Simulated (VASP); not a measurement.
# Mn (R-3) in VASP: relaxation of cell and atoms with PBE

Aim: the relaxation of cell and atoms of Mn with PBE.

Everything below comes from runs of VASP 6.6.1. Logs are shortened: lines on timing, memory, paths and dates and some standing lists are left out, and cuts for length are marked.

### Step 1. The cell of the first run

It takes space group R-3 (No. 148, trigonal). The conventional cell has a = 9.616 Å, b = 9.616 Å, c = 2.576 Å, α = 90.00°, β = 90.00°, γ = 120.00°. Within 3.1 Å of Mn (site symmetry 1) lie 11 Mn at 2.33 to 2.79 Å.

### Step 2. Relaxation of cell and atoms, PBE

The input, INCAR:

```
PREC = Accurate ; ENCUT = 600
EDIFF = 1E-7 ; ISMEAR = 0
SIGMA = 0.1 ; LREAL = F
LASPH = T ; NELM = 60
ALGO = Fast ; ISIF = 3
LWAVE = F ; LCHARG = F
GGA = PE ; IBRION = 2
NSW = 90 ; EDIFFG = -0.04
```

The input, KPOINTS:

```
Automatic mesh
0
Gamma
  9 9 9
```

The input, POSCAR:

```
Mn
1.0
    4.8082004006      2.7760157956      0.8587045628
   -4.8082004006      2.7760157956      0.8587045628
    0.0000000000     -5.5520315912      0.8587045628
Mn
6
Direct
    0.4601365873      0.2266286867      0.0556046492
    0.0556046492      0.4601365873      0.2266286867
    0.2266286867      0.0556046492      0.4601365873
    0.5398634127      0.7733713133      0.9443953508
    0.9443953508      0.5398634127      0.7733713133
    0.7733713133      0.9443953508      0.5398634127
```

Potentials or basis: VASP PAW PBE potentials, release 64 (Mn_pv).

Started as:

```console
> cat potpaw_PBE.64/Mn_pv/POTCAR > POTCAR
> mpirun -np 1 vasp_std > vasp.out
```

OUTCAR:

```text
PREC = Accurate
   ENCUT = 600
   EDIFF = 1E-7
   ISMEAR = 0
   LREAL = F
   LASPH = T
   NELM = 60
   ISIF = 3
   GGA = PE
   IBRION = 2
   NSW = 90
   EDIFFG = -0.04

 ion  position               nearest neighbor table
   1  0.460  0.227  0.056-   5 2.33   6 2.33   5 2.35   6 2.35   3 2.37   2 2.37   4 2.63   3 2.79
                             2 2.79
   2  0.056  0.460  0.227-   4 2.33   6 2.33   4 2.35   6 2.35   1 2.37   3 2.37   5 2.63   1 2.79
                             3 2.79
   3  0.227  0.056  0.460-   5 2.33   4 2.33   5 2.35   4 2.35   1 2.37   2 2.37   6 2.63   1 2.79
                             2 2.79
   4  0.540  0.773  0.944-   2 2.33   3 2.33   2 2.35   3 2.35   6 2.37   5 2.37   1 2.63   6 2.79
                             5 2.79
   5  0.944  0.540  0.773-   1 2.33   3 2.33   1 2.35   3 2.35   4 2.37   6 2.37   2 2.63   4 2.79
                             6 2.79
   6  0.773  0.944  0.540-   2 2.33   1 2.33   2 2.35   1 2.35   4 2.37   5 2.37   3 2.63   4 2.79
                             5 2.79

  LATTYP: Found a trigonal (rhomboedric) cell.
 ALAT       =     5.6180448838
 COS(alpha) =    -0.4649564261

  Lattice vectors:

 A1 = (   4.8082004006,   2.7760157956,   0.8587045628)
 A2 = (  -4.8082004006,   2.7760157956,   0.8587045628)
 A3 = (   0.0000000000,  -5.5520315912,   0.8587045628)

Analysis of symmetry for initial positions (statically):
=====================================================================
 Subroutine PRICEL returns:
 Original cell was already a primitive cell.

 Routine SETGRP: Setting up the symmetry group for a
 trigonal (rhombohedral) supercell.

 Subroutine GETGRP returns: Found  6 space group operations
 (whereof  6 operations were pure point group operations)
 out of a pool of 12 trial point group operations.

The static configuration has the point symmetry S_6 .

Analysis of symmetry for dynamics (positions and initial velocities):
=====================================================================
 Subroutine PRICEL returns:
 Original cell was already a primitive cell.

 Routine SETGRP: Setting up the symmetry group for a
 trigonal (rhombohedral) supercell.
[... 177 lines left out ...]
 -----------------------------------------------------------------------------
  energy-cutoff  :      600.00
  volume of cell :       68.77
      direct lattice vectors                 reciprocal lattice vectors
     4.808200401  2.776015796  0.858704563     0.103989010  0.060038083  0.388181626
    -4.808200401  2.776015796  0.858704563    -0.103989010  0.060038083  0.388181626
     0.000000000 -5.552031591  0.858704563     0.000000000 -0.120076166  0.388181626

 POSITION                                       TOTAL-FORCE (eV/Angst)
 -----------------------------------------------------------------------------------
      1.12275      1.59775      0.63748        -0.012378      0.004426      0.001117
     -1.94507      0.17346      0.63748         0.002356     -0.012933      0.001117
      0.82232     -1.77121      0.63748         0.010023      0.008507      0.001117
     -1.12275     -1.59775      1.93864         0.012378     -0.004426     -0.001117
      1.94507     -0.17346      1.93864        -0.002356      0.012933     -0.001117
     -0.82232      1.77121      1.93864        -0.010023     -0.008507     -0.001117
 -----------------------------------------------------------------------------------
    total drift:                               -0.000000      0.000000     -0.000000

  FREE ENERGIE OF THE ION-ELECTRON SYSTEM (eV)
  ---------------------------------------------------
  free  energy   TOTEN  =       -51.7842271105 eV

  energy  without entropy=      -51.7325306700  energy(sigma->0) =      -51.75837889

--------------------------------------- Ionic step        2  -------------------------------------------

 number of electron      77.9999994 magnetization

 Free energy of the ion-electron system (eV)
  ---------------------------------------------------
  ext. energy  EPLUGINS =         0.00000000
  ---------------------------------------------------
  free energy    TOTEN  =       -51.78542266 eV

  energy without entropy =      -51.73376978  energy(sigma->0) =      -51.75959622

 E-fermi :   9.7105     XC(G=0): -13.5322

 val. band max:        9.7093808495   @ k =  -0.4444   0.3333   0.2222
 cond. band min:       9.7107731938   @ k =   0.3333   0.1111   0.1111
 fundamental gap:      0.0013923443
 Fermi energy:         9.7104962990

 k-point     1 :       0.0000    0.0000    0.0000
  band No.  band energies     occupation
      1     -38.7375      2.00000
      2     -38.5862      2.00000
      3     -38.5840      2.00000
      4     -38.5840      2.00000
      5     -38.4911      2.00000
      6     -38.4911      2.00000
[... 1165 lines left out ...]
     45      10.7799      0.00000
     46      11.0942      0.00000

 [... further k-points ...]

------------------------ aborting loop because EDIFF is reached ----------------------------------------

  FORCE on cell =-STRESS in cart. coord.  units (eV):
  Direction    XX          YY          ZZ          XY          YZ          ZX
  --------------------------------------------------------------------------------------
  -------------------------------------------------------------------------------------
  Total        0.0561181      0.0561181     -0.1327392      0.0000003     -0.0000000      0.0000000
  in kB        1.3068186      1.3068186     -3.0910880      0.0000081     -0.0000000      0.0000000
  external PRESSURE =      -0.1591503 kB  Pullay stress =       0.0000000 kB

 VOLUME and BASIS-vectors are now :
 -----------------------------------------------------------------------------
  energy-cutoff  :      600.00
  volume of cell :       68.80
      direct lattice vectors                 reciprocal lattice vectors
     4.816269688  2.780674597  0.856221849     0.103814785  0.059937494  0.389307203
    -4.816269684  2.780674603  0.856221849    -0.103814785  0.059937494  0.389307203
    -0.000000003 -5.561349199  0.856221849    -0.000000000 -0.119874988  0.389307203

 POSITION                                       TOTAL-FORCE (eV/Angst)
 -----------------------------------------------------------------------------------
      1.12404      1.60065      0.63569         0.007196      0.025266      0.003014
     -1.94822      0.17312      0.63569        -0.025479     -0.006401      0.003014
      0.82418     -1.77377      0.63569         0.018283     -0.018865      0.003014
     -1.12404     -1.60065      1.93298        -0.007196     -0.025266     -0.003014
      1.94822     -0.17312      1.93298         0.025479      0.006401     -0.003014
     -0.82418      1.77377      1.93298        -0.018283      0.018865     -0.003014
 -----------------------------------------------------------------------------------
    total drift:                                0.000000     -0.000000      0.000000

  FREE ENERGIE OF THE ION-ELECTRON SYSTEM (eV)
  ---------------------------------------------------
  free  energy   TOTEN  =       -51.7854226597 eV

  energy  without entropy=      -51.7337697799  energy(sigma->0) =      -51.75959622

 reached required accuracy - stopping structural energy minimisation
```

OSZICAR:

```text
N       E                     dE             d eps       ncg     rms          rms(c)
DAV:   1     0.110269716933E+04    0.11027E+04   -0.48639E+04 11724   0.261E+03
DAV:   2     0.297406490550E+02   -0.10730E+04   -0.10516E+04 11500   0.721E+02
DAV:   3    -0.569604121547E+02   -0.86701E+02   -0.82737E+02 13798   0.207E+02
[... 25 lines left out ...]
RMM:   6    -0.517854189008E+02    0.93389E-06   -0.47401E-05 13165   0.430E-02    0.136E-02
RMM:   7    -0.517854216308E+02   -0.27301E-05   -0.27491E-05 13348   0.258E-02    0.533E-03
RMM:   8    -0.517854223549E+02   -0.72409E-06   -0.89473E-06 15459   0.131E-02    0.322E-03
RMM:   9    -0.517854225923E+02   -0.23732E-06   -0.16066E-06  9828   0.431E-03    0.180E-03
RMM:  10    -0.517854226597E+02   -0.67466E-07   -0.43405E-07  7848   0.276E-03
   2 F= -.51785423E+02 E0= -.51759596E+02  d E =-.119555E-02
```

CONTCAR:

```text
Mn
   1.00000000000000
     4.8162696877679965    2.7806745967885003    0.8562218494513191
    -4.8162696843644381    2.7806746026836362    0.8562218494513191
    -0.0000000034035583   -5.5613491994721365    0.8562218494513191
  Mn
     6
Direct
     0.4601082170476571    0.2267245147534110    0.0555999172907919
     0.0555999172907919    0.4601082170476571    0.2267245147534110
     0.2267245147534110    0.0555999172907919    0.4601082170476571
     0.5398917829523429    0.7732754852465891    0.9444000827092081
     0.9444000827092081    0.5398917829523429    0.7732754852465891
     0.7732754852465891    0.9444000827092081    0.5398917829523429

  0.00000000E+00  0.00000000E+00  0.00000000E+00
  0.00000000E+00  0.00000000E+00  0.00000000E+00
  0.00000000E+00  0.00000000E+00  0.00000000E+00
  0.00000000E+00  0.00000000E+00  0.00000000E+00
  0.00000000E+00  0.00000000E+00  0.00000000E+00
  0.00000000E+00  0.00000000E+00  0.00000000E+00
```

Run time: 51 min. Hardware: 1 thread of Oxide Virtual Turin-like, shared host; peak memory 0.52 GiB.

What came out:

| Quantity | Value |
| --- | --- |
| Free energy | -51.7854 eV |
| Relaxed volume | 11.47 Å³/atom |
| Relaxed cell | a = 5.627 Å, b = 5.627 Å, c = 5.627 Å, α = 117.73°, β = 117.73°, γ = 117.73° |
| Space group after relaxing (to 0.1 Å) | R-3 (No. 148) |
| Energy gained by relaxing | 0.2 meV/atom |
| Ionic steps | 2 |
| Pressure after relaxing | 0.0 GPa |
| Largest force after relaxing | 0.026 eV/Å |
| Band gap on the k mesh | zero (bands 39 and 40 overlap by 0.92 eV) |

Forces in eV/Å, atoms in the order of the input:
```
Mn   0.007  0.025  0.003
Mn  -0.025 -0.006  0.003
Mn   0.018 -0.019  0.003
Mn  -0.007 -0.025 -0.003
Mn   0.025  0.006 -0.003
Mn  -0.018  0.019 -0.003
```

Stress tensor (GPa, compression positive):
```
 0.13  0.00  0.00
 0.00  0.13  0.00
 0.00  0.00 -0.31
```

The path:
| step | energy change (eV) | largest force (eV/Å) | pressure (GPa) | volume (Å³) |
| --- | --- | --- | --- | --- |
| 1 | 0.0000 | 0.0132 | 0.04 | 68.77 |
| 2 | -0.0012 | 0.0264 | -0.02 | 68.80 |

Final structure:
```
Mn
1.0
     4.81627    2.78067    0.85622
    -4.81627    2.78067    0.85622
     0.00000   -5.56135    0.85622
Mn
6
Direct
  0.46011 0.22672 0.05560
  0.05560 0.46011 0.22672
  0.22672 0.05560 0.46011
  0.53989 0.77328 0.94440
  0.94440 0.53989 0.77328
  0.77328 0.94440 0.53989
```

Caveat: the run has no spin polarisation. Spin polarisation is off, so any magnetic state and its effect on volume and gap are missing.
